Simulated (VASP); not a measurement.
# Au (Cmcm) in VASP: single point with PBEsol

Aim: the single point of Au with PBEsol.

All numbers are computed with VASP 6.6.1; they aren't measurements. Logs are shortened: lines on timing, memory, paths and dates and some standing lists are left out, and cuts for length are marked.

## 1. The cell of the first run

It takes space group Cmcm (No. 63, orthorhombic). Conventional cell: a = 2.823 Å, b = 5.112 Å, c = 4.893 Å, α = 90.00°, β = 90.00°, γ = 90.00°. Within 3.7 Å of Au (site symmetry m2m) lie 12 Au at 2.82 to 2.97 Å.

## 2. Single point, PBEsol

Input file INCAR:

```
PREC = Accurate ; ENCUT = 500
EDIFF = 1E-6 ; ISMEAR = -1
SIGMA = 0.1 ; LREAL = F
LASPH = T ; NELM = 120
ALGO = Normal ; ISIF = 2
LWAVE = F ; LCHARG = T
GGA = PS ; LELF = T
LVHAR = T ; NBANDS = 18
GGA_COMPAT = F
```

Input file KPOINTS:

```
regular mesh
0
Gamma
  11 11 6
```

Input file POSCAR:

```
Au
1.0
    1.4113100000     -2.5559330000      0.0000000000
    1.4113100000      2.5559330000      0.0000000000
    0.0000000000      0.0000000000      4.8931700000
Au
2
Direct
    0.6653280000      0.3346720000      0.2500000000
    0.3346720000      0.6653280000      0.7500000000
```

Potentials or basis: VASP PAW PBE potentials, release 64 (Au).

Run with:

```console
> cat potpaw_PBE.64/Au/POTCAR > POTCAR
> mpirun -np 1 vasp_std > vasp.out
```

OUTCAR:

```text
PREC = Accurate
   ENCUT = 500
   EDIFF = 1E-6
   ISMEAR = -1
   LREAL = F
   LASPH = T
   NELM = 120
   ISIF = 2
   GGA = PS

 ion  position               nearest neighbor table
   1  0.665  0.335  0.250-   2 2.95   2 2.95   2 2.95   2 2.95   2 2.97   2 2.97
   2  0.335  0.665  0.750-   1 2.95   1 2.95   1 2.95   1 2.95   1 2.97   1 2.97

  LATTYP: Found a base centered orthorhombic cell.
 ALAT       =     2.8226200000
 B/A-ratio  =     1.8110358461
 C/A-ratio  =     1.7335560578

  Lattice vectors:

 A1 = (   1.4113100000,  -2.5559330000,   0.0000000000)
 A2 = (   1.4113100000,   2.5559330000,   0.0000000000)
 A3 = (   0.0000000000,   0.0000000000,   4.8931700000)

Analysis of symmetry for initial positions (statically):
=====================================================================
 Subroutine PRICEL returns:
 Original cell was already a primitive cell.

 Routine SETGRP: Setting up the symmetry group for a
 base centered orthorhombic supercell.

 Subroutine GETGRP returns: Found  8 space group operations
 (whereof  4 operations were pure point group operations)
 out of a pool of  8 trial point group operations.

The static configuration has the point symmetry C_2h.
 The point group associated with its full space group is D_2h.

Analysis of symmetry for dynamics (positions and initial velocities):
=====================================================================
 Subroutine PRICEL returns:
 Original cell was already a primitive cell.

 Routine SETGRP: Setting up the symmetry group for a
 base centered orthorhombic supercell.

 Subroutine GETGRP returns: Found  8 space group operations
 (whereof  4 operations were pure point group operations)
 out of a pool of  8 trial point group operations.

The dynamic configuration has the point symmetry C_2h.
 The point group associated with its full space group is D_2h.

 Subroutine INISYM returns: Found  8 space group operations
 (whereof  4 operations are pure point group operations),
 and found     1 'primitive' translations

----------------------------------------------------------------------------------------

                                     Primitive cell

  volume of cell :      35.3014

  direct lattice vectors                    reciprocal lattice vectors
     1.411310000 -2.555933000  0.000000000     0.354280775 -0.195623281  0.000000000
     1.411310000  2.555933000  0.000000000     0.354280775  0.195623281  0.000000000
     0.000000000  0.000000000  4.893170000     0.000000000  0.000000000  0.204366495

  length of vectors
     2.919689952  2.919689952  4.893170000     0.404701539  0.404701539  0.204366495

  position of ions in fractional coordinates (direct lattice)
     0.665328000  0.334672000  0.250000000
     0.334672000  0.665328000  0.750000000

  ion indices of the primitive-cell ions
   primitive index   ion index
                 1           1
                 2           2

----------------------------------------------------------------------------------------

 KPOINTS: regular mesh

Automatic generation of k-mesh.
 Grid dimensions read from file:
 generate k-points for:   11   11    6

 Generating k-lattice:

  Cartesian coordinates                     Fractional coordinates (reciprocal lattice)
     0.032207343 -0.017783935  0.000000000     0.090909091  0.000000000  0.000000000
     0.032207343  0.017783935  0.000000000     0.000000000  0.090909091  0.000000000
     0.000000000  0.000000000  0.034061082     0.000000000  0.000000000  0.166666667

  Length of vectors
     0.036791049  0.036791049  0.034061082

  Shift w.r.t. Gamma in fractional coordinates (k-lattice)
     0.000000000  0.000000000  0.000000000

 Subroutine IBZKPT returns following result:
 ===========================================

 Found    144 irreducible k-points:

 Following reciprocal coordinates:
            Coordinates               Weight
  0.000000  0.000000  0.000000      1.000000
  0.090909  0.000000  0.000000      4.000000
  0.181818  0.000000  0.000000      4.000000
  0.272727  0.000000  0.000000      4.000000
  0.363636  0.000000  0.000000      4.000000
  0.454545  0.000000  0.000000      4.000000
[... 16 lines left out ...]
 -0.272727  0.181818  0.000000      4.000000
 -0.181818  0.181818  0.000000      2.000000
 [... further k-points ...]
   k-points           NKPTS =    144   k-points in BZ     NKDIM =    144   number of bands    NBANDS=     18
   number of dos      NEDOS =    301   number of ions     NIONS =      2
   total plane-waves  NPLWV =  20736
   dimension x,y,z NGX =    24 NGY =   24 NGZ =   36
   dimension x,y,z NGXF=    48 NGYF=   48 NGZF=   72
   ions per type =               2
   NGX,Y,Z   is equivalent  to a cutoff of  13.67, 13.67, 12.23 a.u.
   NGXF,Y,Z  is equivalent  to a cutoff of  27.33, 27.33, 24.46 a.u.
 SYSTEM =  unknown system
   PREC   = accura    normal or accurate (medium, high low for compatibility)
   ISTART =      0    job   : 0-new  1-cont  2-samecut
   ICHARG =      2    charge: 1-file 2-atom 10-const
   ISPIN  =      1    spin polarized calculation?
   LNONCOLLINEAR =      F non collinear calculations
   LSORBIT =      F    spin-orbit coupling
   LASPH  =      T    aspherical Exc in radial PAW
   ENCUT  =  500.0 eV  36.75 Ry    6.06 a.u.   5.32  5.32  8.92*2*pi/ulx,y,z
   NELM   =    120;   NELMIN=  2; NELMDL= -5     # of ELM steps
   EDIFF  = 0.1E-05   stopping-criterion for ELM
   LREAL  =      F    real-space projection
   EDIFFG = 0.1E-04   stopping-criterion for IOM
   NSW    =      0    number of steps for IOM
   IBRION =     -1    ionic relax: 0-MD 1-quasi-New 2-CG
   NFREE  =      0    steps in history (QN), initial steepest desc. (CG)
   ISIF   =      2    stress and relaxation
   ISYM   =      2    0-nonsym 1-usesym 2-fastsym
   POTIM  = 0.5000    time-step for ionic-motion
   TEBEG  =    0.0;   TEEND  =   0.0 temperature during run
   PSTRESS=    0.0 pullay stress
   NELECT =      22.0000    total number of electrons
   NUPDOWN=      -1.0000    fix difference up-down
   EMIN   =  10.00;   EMAX   =-10.00  energy-range for DOS
   EFERMI =   0.00;   METHOD = LEGACY
   ISMEAR =    -1;   SIGMA  =   0.10  broadening in eV -4-tet -1-fermi 0-gaus
   EFERMI_NEDOS =   21; number of points for ismear=-14 and -15
   IALGO  =     38    algorithm
   IMIX   =      4    mixing-type and parameters
     AMIX     =   0.40;   BMIX     =  1.00
     AMIX_MAG =   1.60;   BMIX_MAG =  1.00
  volume/ion in A,a.u.               =      17.65       119.11
  Fermi-wavevector in a.u.,A,eV,Ry     =   1.398358  2.642513 26.604896  1.955405
  Thomas-Fermi vector in A             =   2.521524
   LORBIT       =      0    0 simple, 1 ext, 2 COOP (PROOUT), +10 PAW based schemes
   GGA     = PS    functional components
   LHFCALC =     F    Hartree Fock is set to
   AEXX    =    0.0000 exact exchange contribution
   IVDW    =     0    specifies the selected vdW correction
   LEPSILON=     F    determine dielectric tensor
   LRPA    =     F    only Hartree local field effects (RPA)
 non-spin polarized calculation
  energy-cutoff  :      500.00
  volume of cell :       35.30
 maximum number of plane-waves:       912
 NGX is ok and might be reduce to    24

 number of electron      21.9999996 magnetization

 Free energy of the ion-electron system (eV)
  ---------------------------------------------------
  ext. energy  EPLUGINS =         0.00000000
  ---------------------------------------------------
  free energy    TOTEN  =        -7.81554266 eV

  energy without entropy =       -7.79320192  energy(sigma->0) =       -7.80437229

 E-fermi :   8.6340     XC(G=0): -12.6757

 val. band max:        8.6221995938   @ k =  -0.4545   0.1818   0.5000
 cond. band min:       8.6393867809   @ k =   0.1818   0.1818   0.3333
 fundamental gap:      0.0171871871
 Fermi energy:         8.6340034412

 k-point     1 :       0.0000    0.0000    0.0000
  band No.  band energies     occupation
      1      -0.8535      2.00000
      2       1.5594      2.00000
      3       3.9599      2.00000
      4       4.0182      2.00000
      5       4.3506      2.00000
      6       4.5957      2.00000
[... 10 lines left out ...]
     17      26.5666      0.00000
     18      27.5078      0.00000

 k-point     2 :       0.0909    0.0000    0.0000
  band No.  band energies     occupation
      1      -0.5901      2.00000
      2       1.7818      2.00000
      3       3.9213      2.00000
      4       4.2090      2.00000
      5       4.4221      2.00000
      6       4.6072      2.00000
[... 10 lines left out ...]
     17      25.6878      0.00000
     18      26.4475      0.00000

 k-point     3 :       0.1818    0.0000    0.0000
  band No.  band energies     occupation
      1       0.1505      2.00000
      2       2.3178      2.00000
      3       3.7905      2.00000
      4       4.3112      2.00000
      5       4.3332      2.00000
      6       4.6795      2.00000
[... 10 lines left out ...]
     17      25.0930      0.00000
     18      25.8915      0.00000

 k-point     4 :       0.2727    0.0000    0.0000
  band No.  band energies     occupation
      1       1.1575      2.00000
      2       2.5830      2.00000
      3       3.5189      2.00000
      4       3.9570      2.00000
      5       4.1989      2.00000
      6       4.6347      2.00000
[... 10 lines left out ...]
     17      24.1358      0.00000
     18      25.3009      0.00000

 k-point     5 :       0.3636    0.0000    0.0000
  band No.  band energies     occupation
      1       1.9118      2.00000
      2       2.3798      2.00000
      3       2.9473      2.00000
      4       4.3180      2.00000
      5       4.3884      2.00000
      6       4.6673      2.00000
[... 10 lines left out ...]
     17      21.8337      0.00000
     18      24.0603      0.00000

 k-point     6 :       0.4545    0.0000    0.0000
  band No.  band energies     occupation
      1       2.1285      2.00000
      2       2.1986      2.00000
      3       2.6564      2.00000
      4       4.2459      2.00000
      5       4.5378      2.00000
      6       4.7403      2.00000
[... 10 lines left out ...]
     17      20.4818      0.00000
     18      23.3432      0.00000

 k-point     7 :       0.0909    0.0909    0.0000
  band No.  band energies     occupation
      1      -0.0670      2.00000
      2       2.1933      2.00000
      3       3.8772      2.00000
      4       4.5089      2.00000
      5       4.5791      2.00000
      6       4.6002      2.00000
[... 10 lines left out ...]
     17      25.1961      0.00000
     18      26.2355      0.00000

 k-point     8 :       0.1818    0.0909    0.0000
  band No.  band energies     occupation
      1       0.8477      2.00000
      2       2.7041      2.00000
      3       3.6736      2.00000
      4       3.7944      2.00000
      5       4.2507      2.00000
      6       4.5512      2.00000
[... 10 lines left out ...]
     17      25.6450      0.00000
     18      25.9227      0.00000
[... 229 lines left out ...]
     17      20.6406      0.00000
     18      22.3617      0.00000

 k-point    20 :       0.4545    0.1818    0.0000
  band No.  band energies     occupation
      1       2.7182      2.00000
      2       2.7417      2.00000
      3       2.7698      2.00000
      4       4.1250      2.00000
      5       4.3844      2.00000
      6       4.4294      2.00000
[... 10 lines left out ...]
     17      20.8224      0.00000
     18      22.2713      0.00000

 k-point    21 :      -0.4545    0.1818    0.0000
  band No.  band energies     occupation
      1       2.4829      2.00000
      2       2.9291      2.00000
      3       3.0036      2.00000
      4       3.7387      2.00000
      5       4.1496      2.00000
      6       4.5908      2.00000
[... 10 lines left out ...]
     17      22.4194      0.00000
     18      22.8257      0.00000

 k-point    22 :      -0.3636    0.1818    0.0000
  band No.  band energies     occupation
      1       1.6688      2.00000
      2       3.0482      2.00000
      3       3.3029      2.00000
      4       3.4020      2.00000
      5       4.2007      2.00000
      6       4.2943      2.00000
[... 10 lines left out ...]
     17      23.6199      0.00000
     18      24.5590      0.00000

 k-point    23 :      -0.2727    0.1818    0.0000
  band No.  band energies     occupation
      1       0.7080      2.00000
      2       2.5396      2.00000
      3       3.5500      2.00000
      4       3.8832      2.00000
      5       4.0105      2.00000
      6       4.6403      2.00000
[... 10 lines left out ...]
     17      24.9516      0.00000
     18      25.6844      0.00000

 k-point    24 :      -0.1818    0.1818    0.0000
  band No.  band energies     occupation
      1       0.0658      2.00000
      2       2.1901      2.00000
      3       3.6350      2.00000
      4       4.0079      2.00000
      5       4.3387      2.00000
      6       4.7079      2.00000
[... 10 lines left out ...]
     17      25.1959      0.00000
     18      25.4646      0.00000

 [... further k-points ...]
[... 5 lines left out ...]
  --------------------------------------------------------------------------------------
  -------------------------------------------------------------------------------------
  Total       -0.6245577     -1.5829852     -1.4189822      0.0000000      0.0000000      0.0000000
  in kB      -28.3459459    -71.8447847    -64.4014057      0.0000000      0.0000000      0.0000000
  external PRESSURE =     -54.8640455 kB  Pullay stress =       0.0000000 kB

 VOLUME and BASIS-vectors are now :
 -----------------------------------------------------------------------------
  energy-cutoff  :      500.00
  volume of cell :       35.30
      direct lattice vectors                 reciprocal lattice vectors
     1.411310000 -2.555933000  0.000000000     0.354280775 -0.195623281  0.000000000
     1.411310000  2.555933000  0.000000000     0.354280775  0.195623281  0.000000000
     0.000000000  0.000000000  4.893170000     0.000000000  0.000000000  0.204366495

 POSITION                                       TOTAL-FORCE (eV/Angst)
 -----------------------------------------------------------------------------------
      1.41131     -0.84513      1.22329         0.000000      0.020327      0.000000
      1.41131      0.84513      3.66988         0.000000     -0.020327     -0.000000
 -----------------------------------------------------------------------------------
    total drift:                                0.000000      0.000000     -0.000000

  FREE ENERGIE OF THE ION-ELECTRON SYSTEM (eV)
  ---------------------------------------------------
  free  energy   TOTEN  =        -7.8155426640 eV

  energy  without entropy=       -7.7932019214  energy(sigma->0) =       -7.80437229
```

Run time: 40 s. Hardware: 1 thread of Intel Xeon (Emerald Rapids), shared host; peak memory 0.2 GiB.

Results:

* Free energy: -7.8155 eV
* Pressure: -5.5 GPa
* Largest force: 0.020 eV/Å
* Band gap on the k mesh: zero (bands 11 and 12 overlap by 6.16 eV)

Forces in eV/Å, atoms in the order of the input:
```
Au   0.000  0.020  0.000
Au   0.000 -0.020  0.000
```

Levels at points of the mesh, in eV from the Fermi level:
```tsv
k point	band 8	band 9	band 10	band 11	band 12	band 13	band 14	band 15
(0.00, 0.00, 0.00)	-3.41	-3.24	-2.11	-2.03	-1.04	2.44	14.58	15.55
(0.00, 0.00, 0.50)	-4.10	-2.58	-2.58	-2.43	-2.43	10.22	10.22	14.91
```

Caveat: the cell stands under tension; the PAW data sets were made with another functional, which shifts forces and pressure a little; spin-orbit coupling is left out, which moves the levels of the heavy elements.
